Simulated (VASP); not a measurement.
# Ta4C3 (Pm-3m) in VASP: notebook

Runs on Ta4C3. Level: r2SCAN. Tasks: single point.

Program: VASP 6.6.1. These are calculated values, not measurements. Logs are shortened: lines on timing, memory, paths and dates and some standing lists are left out, and cuts for length are marked.

## Step 1: The cell of the first run

It takes space group Pm-3m (No. 221, cubic). The conventional cell has a = 4.425 Å, b = 4.425 Å, c = 4.425 Å, α = 90.00°, β = 90.00°, γ = 90.00°. Ta (site symmetry 4/mmm) has 4 C at 2.21 Å within 2.9 Å. Ta (site symmetry m-3m) has 6 C at 2.21 Å within 2.9 Å. C (site symmetry 4/mmm) has 6 Ta at 2.21 Å within 2.9 Å.

## Step 2: Single point, r2SCAN

File POSCAR:

```
Ta4C3
1.0
    4.4247933843      0.0000000000      0.0000000000
    0.0000000000      4.4247933843      0.0000000000
    0.0000000000      0.0000000000      4.4247933843
Ta C
4 3
Direct
    0.0000000000      0.5000000000      0.5000000000
    0.5000000000      0.0000000000      0.5000000000
    0.5000000000      0.5000000000      0.0000000000
    0.0000000000      0.0000000000      0.0000000000
    0.5000000000      0.0000000000      0.0000000000
    0.0000000000      0.5000000000      0.0000000000
    0.0000000000      0.0000000000      0.5000000000
```

File INCAR.step1:

```
  PREC = Accurate
  ENCUT = 770
  ISMEAR = 0
  SIGMA = 0.15
  LREAL = F
  LASPH = T
  NELM = 120
  NBANDS = 41
  GGA = PE
  ALGO = Normal
  EDIFF = 1E-5
  LWAVE = T
  LCHARG = F
  GGA_COMPAT = F
```

File INCAR.step2:

```
  PREC = Accurate
  ENCUT = 770
  EDIFF = 1E-6
  ISMEAR = 0
  SIGMA = 0.15
  LREAL = F
  LASPH = T
  NELM = 120
  ALGO = Normal
  ISIF = 2
  LWAVE = F
  LCHARG = F
  METAGGA = R2SCAN
  LMIXTAU = T
  NBANDS = 41
  ISTART = 1
  GGA_COMPAT = F
```

File KPOINTS:

```
Automatic mesh
0
Gamma
  10 10 10
```

Potentials or basis: VASP PAW PBE potentials, release 64 (Ta_sv_GW, C).

Started as:

```console
$ cat potpaw_PBE.64/Ta_sv_GW/POTCAR potpaw_PBE.64/C/POTCAR > POTCAR
$ cp INCAR.step1 INCAR
$ mpirun -np 1 vasp_std > vasp.out
$ cp INCAR.step2 INCAR
$ mpirun -np 1 vasp_std > vasp.out
```

OUTCAR:

```text
PREC = Accurate
   ENCUT = 770
   EDIFF = 1E-6
   ISMEAR = 0
   LREAL = F
   LASPH = T
   NELM = 120
   ISIF = 2
   METAGGA = R2SCAN
   ISTART = 1

 ion  position               nearest neighbor table
   1  0.000  0.500  0.500-   6 2.21   7 2.21   6 2.21   7 2.21   3 3.13   3 3.13   4 3.13   4 3.13
                             2 3.13   4 3.13   2 3.13   4 3.13   2 3.13   3 3.13   3 3.13   2 3.13
   2  0.500  0.000  0.500-   5 2.21   7 2.21   5 2.21   7 2.21   3 3.13   3 3.13   4 3.13   4 3.13
                             1 3.13   3 3.13   3 3.13   1 3.13   4 3.13   1 3.13   4 3.13   1 3.13
   3  0.500  0.500  0.000-   5 2.21   6 2.21   5 2.21   6 2.21   2 3.13   1 3.13   2 3.13   2 3.13
                             4 3.13   4 3.13   2 3.13   1 3.13   4 3.13   1 3.13   1 3.13   4 3.13
   4  0.000  0.000  0.000-   5 2.21   6 2.21   7 2.21   7 2.21   6 2.21   5 2.21   1 3.13   2 3.13
                             1 3.13   1 3.13   3 3.13   2 3.13   1 3.13   2 3.13   3 3.13   3 3.13
   5  0.500  0.000  0.000-   2 2.21   3 2.21   4 2.21   2 2.21   3 2.21   4 2.21
   6  0.000  0.500  0.000-   1 2.21   3 2.21   4 2.21   1 2.21   4 2.21   3 2.21
   7  0.000  0.000  0.500-   1 2.21   2 2.21   4 2.21   4 2.21   1 2.21   2 2.21

  LATTYP: Found a simple cubic cell.
 ALAT       =     4.4247933843

  Lattice vectors:

 A1 = (   4.4247933843,   0.0000000000,   0.0000000000)
 A2 = (   0.0000000000,   4.4247933843,   0.0000000000)
 A3 = (   0.0000000000,   0.0000000000,   4.4247933843)

Analysis of symmetry for initial positions (statically):
=====================================================================
 Subroutine PRICEL returns:
 Original cell was already a primitive cell.

 Routine SETGRP: Setting up the symmetry group for a
 simple cubic supercell.

 Subroutine GETGRP returns: Found 48 space group operations
 (whereof 48 operations were pure point group operations)
 out of a pool of 48 trial point group operations.

The static configuration has the point symmetry O_h .

Analysis of symmetry for dynamics (positions and initial velocities):
=====================================================================
 Subroutine PRICEL returns:
 Original cell was already a primitive cell.

 Routine SETGRP: Setting up the symmetry group for a
 simple cubic supercell.

 Subroutine GETGRP returns: Found 48 space group operations
 (whereof 48 operations were pure point group operations)
 out of a pool of 48 trial point group operations.

The dynamic configuration has the point symmetry O_h .

 Subroutine INISYM returns: Found 48 space group operations
 (whereof 48 operations are pure point group operations),
 and found     1 'primitive' translations

----------------------------------------------------------------------------------------

                                     Primitive cell

  volume of cell :      86.6321

  direct lattice vectors                    reciprocal lattice vectors
     4.424793384  0.000000000  0.000000000     0.225999253  0.000000000  0.000000000
     0.000000000  4.424793384  0.000000000     0.000000000  0.225999253  0.000000000
     0.000000000  0.000000000  4.424793384     0.000000000  0.000000000  0.225999253

  length of vectors
     4.424793384  4.424793384  4.424793384     0.225999253  0.225999253  0.225999253

  position of ions in fractional coordinates (direct lattice)
     0.000000000  0.500000000  0.500000000
     0.500000000  0.000000000  0.500000000
     0.500000000  0.500000000  0.000000000
     0.000000000  0.000000000  0.000000000
     0.500000000  0.000000000  0.000000000
     0.000000000  0.500000000  0.000000000
     0.000000000  0.000000000  0.500000000

  ion indices of the primitive-cell ions
   primitive index   ion index
                 1           1
                 2           2
                 3           3
                 4           4
                 5           5
                 6           6
                 7           7

----------------------------------------------------------------------------------------

 KPOINTS: Automatic mesh

Automatic generation of k-mesh.
 Grid dimensions read from file:
 generate k-points for:   10   10   10

 Generating k-lattice:

  Cartesian coordinates                     Fractional coordinates (reciprocal lattice)
     0.022599925  0.000000000  0.000000000     0.100000000  0.000000000  0.000000000
     0.000000000  0.022599925  0.000000000     0.000000000  0.100000000  0.000000000
     0.000000000  0.000000000  0.022599925     0.000000000  0.000000000  0.100000000

  Length of vectors
     0.022599925  0.022599925  0.022599925

  Shift w.r.t. Gamma in fractional coordinates (k-lattice)
     0.000000000  0.000000000  0.000000000

 Subroutine IBZKPT returns following result:
 ===========================================

 Found     56 irreducible k-points:

 Following reciprocal coordinates:
            Coordinates               Weight
  0.000000  0.000000  0.000000      1.000000
  0.100000  0.000000  0.000000      6.000000
  0.200000  0.000000  0.000000      6.000000
  0.300000  0.000000  0.000000      6.000000
  0.400000  0.000000  0.000000      6.000000
  0.500000  0.000000  0.000000      3.000000
[... 16 lines left out ...]
  0.200000  0.100000  0.100000     24.000000
  0.300000  0.100000  0.100000     24.000000
 [... further k-points ...]
   k-points           NKPTS =     56   k-points in BZ     NKDIM =     56   number of bands    NBANDS=     41
   number of dos      NEDOS =    301   number of ions     NIONS =      7
   total plane-waves  NPLWV =  64000
   dimension x,y,z NGX =    40 NGY =   40 NGZ =   40
   dimension x,y,z NGXF=    80 NGYF=   80 NGZF=   80
   ions per type =               4   3
   NGX,Y,Z   is equivalent  to a cutoff of  15.03, 15.03, 15.03 a.u.
   NGXF,Y,Z  is equivalent  to a cutoff of  30.06, 30.06, 30.06 a.u.
 SYSTEM =  unknown system
   PREC   = accura    normal or accurate (medium, high low for compatibility)
   ISTART =      1    job   : 0-new  1-cont  2-samecut
   ICHARG =      0    charge: 1-file 2-atom 10-const
   ISPIN  =      1    spin polarized calculation?
   LNONCOLLINEAR =      F non collinear calculations
   LSORBIT =      F    spin-orbit coupling
   LASPH  =      T    aspherical Exc in radial PAW
   ENCUT  =  770.0 eV  56.59 Ry    7.52 a.u.  10.01 10.01 10.01*2*pi/ulx,y,z
   NELM   =    120;   NELMIN=  2; NELMDL=  0     # of ELM steps
   EDIFF  = 0.1E-05   stopping-criterion for ELM
   LREAL  =      F    real-space projection
   EDIFFG = 0.1E-04   stopping-criterion for IOM
   NSW    =      0    number of steps for IOM
   IBRION =     -1    ionic relax: 0-MD 1-quasi-New 2-CG
   NFREE  =      0    steps in history (QN), initial steepest desc. (CG)
   ISIF   =      2    stress and relaxation
   ISYM   =      2    0-nonsym 1-usesym 2-fastsym
   POTIM  = 0.5000    time-step for ionic-motion
   TEBEG  =    0.0;   TEEND  =   0.0 temperature during run
   PSTRESS=    0.0 pullay stress
   NELECT =      64.0000    total number of electrons
   NUPDOWN=      -1.0000    fix difference up-down
   EMIN   =  10.00;   EMAX   =-10.00  energy-range for DOS
   EFERMI =   0.00;   METHOD = LEGACY
   ISMEAR =     0;   SIGMA  =   0.15  broadening in eV -4-tet -1-fermi 0-gaus
   EFERMI_NEDOS =   21; number of points for ismear=-14 and -15
   IALGO  =     38    algorithm
   IMIX   =      4    mixing-type and parameters
     AMIX     =   0.40;   BMIX     =  1.00
     AMIX_MAG =   1.60;   BMIX_MAG =  1.00
  volume/ion in A,a.u.               =      12.38        83.52
  Fermi-wavevector in a.u.,A,eV,Ry     =   1.479932  2.796666 29.799472  2.190199
  Thomas-Fermi vector in A             =   2.594029
   LORBIT       =      0    0 simple, 1 ext, 2 COOP (PROOUT), +10 PAW based schemes
   METAGGA = R2SCAN    functional components
   LHFCALC =     F    Hartree Fock is set to
   AEXX    =    0.0000 exact exchange contribution
   IVDW    =     0    specifies the selected vdW correction
   LEPSILON=     F    determine dielectric tensor
   LRPA    =     F    only Hartree local field effects (RPA)
 non-spin polarized calculation
 Gauss-broadening in eV      SIGMA  =   0.15
  energy-cutoff  :      770.00
  volume of cell :       86.63
 maximum number of plane-waves:      4224
   NGX = 21   NGY = 21   NGZ = 21

 number of electron      64.0000004 magnetization

 Free energy of the ion-electron system (eV)
  ---------------------------------------------------
  ext. energy  EPLUGINS =         0.00000000
  ---------------------------------------------------
  free energy    TOTEN  =      -237.96586426 eV

  energy without entropy =     -237.92815883  energy(sigma->0) =     -237.94701155

 E-fermi :  11.3810     XC(G=0): -14.2923

 val. band max:       11.3783897369   @ k =   0.1000   0.0000   0.0000
 cond. band min:      11.3820712275   @ k =   0.2000   0.2000   0.0000
 fundamental gap:      0.0036814906
 Fermi energy:        11.3810429915

 k-point     1 :       0.0000    0.0000    0.0000
  band No.  band energies     occupation
      1     -59.4380      2.00000
      2     -58.6836      2.00000
      3     -58.6321      2.00000
      4     -58.6321      2.00000
      5     -25.3295      2.00000
      6     -25.3295      2.00000
[... 33 lines left out ...]
     40      15.2378      0.00000
     41      16.2333      0.00000

 k-point     2 :       0.1000    0.0000    0.0000
  band No.  band energies     occupation
      1     -59.4379      2.00000
      2     -58.6825      2.00000
      3     -58.6333      2.00000
      4     -58.6321      2.00000
      5     -25.3250      2.00000
      6     -25.3250      2.00000
[... 33 lines left out ...]
     40      15.5077      0.00000
     41      16.1971      0.00000

 k-point     3 :       0.2000    0.0000    0.0000
  band No.  band energies     occupation
      1     -59.4377      2.00000
      2     -58.6795      2.00000
      3     -58.6365      2.00000
      4     -58.6321      2.00000
      5     -25.3128      2.00000
      6     -25.3128      2.00000
[... 33 lines left out ...]
     40      15.8118      0.00000
     41      15.8118      0.00000

 k-point     4 :       0.3000    0.0000    0.0000
  band No.  band energies     occupation
      1     -59.4374      2.00000
      2     -58.6750      2.00000
      3     -58.6413      2.00000
      4     -58.6321      2.00000
      5     -25.2972      2.00000
      6     -25.2972      2.00000
[... 825 lines left out ...]
     40      15.5808      0.00000
     41      16.1164      0.00000

 k-point    23 :       0.2000    0.1000    0.1000
  band No.  band energies     occupation
      1     -59.4376      2.00000
      2     -58.6775      2.00000
      3     -58.6369      2.00000
      4     -58.6338      2.00000
      5     -25.3196      2.00000
      6     -25.3155      2.00000
[... 33 lines left out ...]
     40      15.8575      0.00000
     41      15.9795      0.00000

 k-point    24 :       0.3000    0.1000    0.1000
  band No.  band energies     occupation
      1     -59.4373      2.00000
      2     -58.6732      2.00000
      3     -58.6416      2.00000
      4     -58.6338      2.00000
      5     -25.3060      2.00000
      6     -25.3048      2.00000
[... 33 lines left out ...]
     40      15.5662      0.00000
     41      15.9924      0.00000

 [... further k-points ...]
[... 5 lines left out ...]
  --------------------------------------------------------------------------------------
  -------------------------------------------------------------------------------------
  Total       -0.1035835     -0.1035835     -0.1035835     -0.0000000      0.0000000     -0.0000000
  in kB       -1.9156760     -1.9156760     -1.9156760     -0.0000000      0.0000000     -0.0000000
  external PRESSURE =      -1.9156760 kB  Pullay stress =       0.0000000 kB

 VOLUME and BASIS-vectors are now :
 -----------------------------------------------------------------------------
  energy-cutoff  :      770.00
  volume of cell :       86.63
      direct lattice vectors                 reciprocal lattice vectors
     4.424793384  0.000000000  0.000000000     0.225999253  0.000000000  0.000000000
     0.000000000  4.424793384  0.000000000     0.000000000  0.225999253  0.000000000
     0.000000000  0.000000000  4.424793384     0.000000000  0.000000000  0.225999253

 POSITION                                       TOTAL-FORCE (eV/Angst)
 -----------------------------------------------------------------------------------
      0.00000      2.21240      2.21240         0.000000      0.000000      0.000000
      2.21240      0.00000      2.21240         0.000000      0.000000      0.000000
      2.21240      2.21240      0.00000         0.000000      0.000000      0.000000
      0.00000      0.00000      0.00000         0.000000      0.000000      0.000000
      2.21240      0.00000      0.00000         0.000000      0.000000      0.000000
      0.00000      2.21240      0.00000         0.000000      0.000000      0.000000
      0.00000      0.00000      2.21240         0.000000      0.000000      0.000000
 -----------------------------------------------------------------------------------
    total drift:                                0.000000      0.000000     -0.000000

  FREE ENERGIE OF THE ION-ELECTRON SYSTEM (eV)
  ---------------------------------------------------
  free  energy   TOTEN  =      -237.9658642594 eV

  energy  without entropy=     -237.9281588327  energy(sigma->0) =     -237.94701155
```

It took 8.1 min on 1 thread of Intel Xeon 6975P-C (Granite Rapids), shared host; peak memory 0.46 GiB.

What came out:

| Quantity | Value |
| --- | --- |
| Free energy | -237.9659 eV |
| Pressure | -0.2 GPa |
| Band gap on the k mesh | zero (bands 32 and 33 overlap by 1.11 eV) |

Levels at points of the mesh, in eV from the Fermi level:
```tsv
k point	band 29	band 30	band 31	band 32	band 33	band 34	band 35	band 36
(0.00, 0.00, 0.00)	-1.47	-0.72	-0.72	-0.72	-0.47	-0.47	-0.47	1.46
(0.50, 0.00, 0.00)	-2.21	-2.07	-2.07	0.28	0.28	0.79	2.03	2.51
(0.50, 0.50, 0.00)	-2.02	-1.79	-0.40	-0.40	1.90	1.90	1.95	2.20
(0.50, 0.50, 0.50)	-1.12	-1.12	-1.12	-0.37	3.48	3.48	3.48	3.64
```

Caveat: the PAW data sets were made with another functional, which shifts forces and pressure a little; spin-orbit coupling is left out, which moves the levels of the heavy elements.

## Step 3: Single point, r2SCAN

This run uses another cell than the first one, of 12.55 Å³/atom.

Edit POSCAR of step 2 so:

```diff
@@ -2,5 +2,5 @@
 1.0
-    4.4247933843      0.0000000000      0.0000000000
-    0.0000000000      4.4247933843      0.0000000000
-    0.0000000000      0.0000000000      4.4247933843
+    4.4452810000      0.0000000000      0.0000000000
+    0.0000000000      4.4452810000      0.0000000000
+    0.0000000000      0.0000000000      4.4452810000
 Ta C
```

File INCAR.step1:

```
PREC     = Accurate       # precision mode
ENCUT    = 660            # plane-wave cutoff, eV
ISMEAR   = 0              # smearing method
SIGMA    = 0.1            # smearing width, eV
LREAL    = F              # projectors in reciprocal space
LASPH    = T              # aspherical terms in the spheres
NELM     = 120            # most SCF steps
NBANDS   = 37             # bands
GGA      = PE             # functional
ALGO     = Normal         # electronic algorithm
EDIFF    = 1E-5           # SCF threshold, eV
LWAVE    = T              # write WAVECAR
LCHARG   = F              # write CHGCAR
GGA_COMPAT= F
```

File INCAR.step2:

```
PREC     = Accurate       # precision mode
ENCUT    = 660            # plane-wave cutoff, eV
EDIFF    = 1E-6           # SCF threshold, eV
ISMEAR   = 0              # smearing method
SIGMA    = 0.1            # smearing width, eV
LREAL    = F              # projectors in reciprocal space
LASPH    = T              # aspherical terms in the spheres
NELM     = 120            # most SCF steps
ALGO     = Normal         # electronic algorithm
ISIF     = 2              # what is computed and relaxed
LWAVE    = F              # write WAVECAR
LCHARG   = F              # write CHGCAR
METAGGA  = R2SCAN         # meta-GGA
LMIXTAU  = T            
NBANDS   = 37             # bands
ISTART   = 1            
GGA_COMPAT= F
```

File KPOINTS:

```
regular mesh
0
Gamma
  4 4 4
```

Potentials or basis: VASP PAW PBE potentials, release 64 (Ta_pv, C).

Started as:

```console
$ cat potpaw_PBE.64/Ta_pv/POTCAR potpaw_PBE.64/C/POTCAR > POTCAR
$ cp INCAR.step1 INCAR
$ mpirun -np 1 vasp_std > vasp.out
$ cp INCAR.step2 INCAR
$ mpirun -np 1 vasp_std > vasp.out
```

Run time: 4.2 min. Hardware: 1 thread of Intel Xeon 8481C, shared host; peak memory 0.27 GiB.

The run converged. Its results:

```yaml
Free_energy: -227.7195 eV
Pressure: -3.3 GPa
Band_gap_on_the_k_mesh: zero (bands 28 and 29 overlap by 0.84 eV)
```

Levels at points of the mesh, in eV from the Fermi level:
```
           k point  band 25  band 26  band 27  band 28  band 29  band 30  band 31  band 32
(0.00, 0.00, 0.00)    -1.41    -0.64    -0.64    -0.64    -0.46    -0.46    -0.46     1.42
(0.50, 0.00, 0.00)    -2.18    -2.00    -2.00     0.29     0.29     0.73     1.98     2.52
(0.50, 0.50, 0.00)    -2.06    -1.78    -0.42    -0.42     1.88     1.88     1.96     2.17
(0.50, 0.50, 0.50)    -1.13    -1.13    -1.13    -0.46     3.43     3.43     3.43     3.59
```

Caveat: the cell stands under tension; the PAW data sets were made with another functional, which shifts forces and pressure a little; spin-orbit coupling is left out, which moves the levels of the heavy elements.

The gap in the log of VASP goes by the Fermi energy; the results here count the filled bands.